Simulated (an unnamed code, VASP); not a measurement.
# Two plane-wave programs on HfO2

File INCAR:

```
SYSTEM = HfO2
PREC = Accurate ; ENCUT = 520
EDIFF = 1E-6 ; ISMEAR = -1
SIGMA = 0.02 ; LREAL = .FALSE.
LASPH = .TRUE. ; NELM = 100
ALGO = Normal ; ISIF = 2
LWAVE = .FALSE. ; LCHARG = .TRUE.
LDIPOL = .TRUE. ; IDIPOL = 3
DIPOL = 0.5 0.5 0.307 ; GGA = PE
LELF = .TRUE. ; LVHAR = .TRUE.
LVACPOTAV = .TRUE. ; NBANDS = 18
```

File KPOINTS:

```
Automatic mesh
0
G
  12 12 1
  0 0 0
```

The input POSCAR:

```
HfO2
1.0
    3.2321279696      0.0000000000      0.0000000000
   -1.6160639848      2.7991049299      0.0000000000
    0.0000000000      0.0000000000     29.2760023432
Hf O
1 2
Direct
    0.0000000000      0.0000000000      0.3074190217
    0.3333333333      0.6666666667      0.3401968248
    0.6666666667      0.3333333333      0.2746412186
```

Input for the unnamed code:

```yaml
crystal:
  lattice:
    - [3.2321279696, 0.0, 0.0]
    - [-1.6160639848, 2.7991049299, 0.0]
    - [0.0, 0.0, 29.2760023432]
  atoms:
    - { symbol: Hf, position: [0.0, 0.0, 0.3074190217] }
    - { symbol: O, position: [0.3333333333, 0.6666666667, 0.3401968248] }
    - { symbol: O, position: [0.6666666667, 0.3333333333, 0.2746412186] }
  periodic: [true, true, false]
kpoints:
  mp_grid: { grid: [12, 12, 1] }
  band_path:
    path:
      - [0.0, 0.0, 0.0]
      - [0.5, 0.0, 0.0]
      - [0.3333333333, 0.3333333333, 0.0]
      - [0.3, 0.0, 0.0]
      - [0.166667, 0.166667, 0.0]
      - [0.0, 0.5, 0.0]
    npoints: 1
hamiltonian:
  xc: pbe
scf:
  occupations: { method: fermi_dirac, width: 0.02 }
  n_extra_bands: 4
output:
  forces: true
  stress: true
  eigenvalues: true
```

Alike in both runs: task single point; functional PBE; k mesh 12 × 12 × 1; occupations fermi-dirac, width 0.02 eV; no spin polarisation.

```csv
,VASP,unnamed code
version,VASP 6.6.1,unnamed code
potentials or method,"VASP PAW PBE potentials, release 64 (Hf_pv, O)","plane waves, PAW"
plane-wave cutoff (eV),520,420
valence electrons in the cell,22,38
```

```csv
,VASP,unnamed code,unnamed code less VASP
gap on the k mesh at the Fermi level (eV),4.94,4.93,-0.011
rms of the force components (eV/Å),0.065,0.161,+0.0959
```

Atom by atom the forces differ by 0.096 eV/Å (rms over components). VASP's potentials hold 22 valence electrons a cell and the unnamed code's 38, so a difference there can come from the potentials and not from the codes.

Neither program's run includes spin-orbit coupling.

How long it took:

- unnamed code: 5.2 s of wall time on 4 threads of an AMD EPYC (Zen 3), started by `dft run input.yaml --threads 4 --pin off --max-ram 5529MiB --backend cpu --events-out ev --progress --plain --runs-dir out`.

Each time is that of a single run on a shared host, so it is rough. A time includes anything else that the run computed. The unnamed code was a development build.
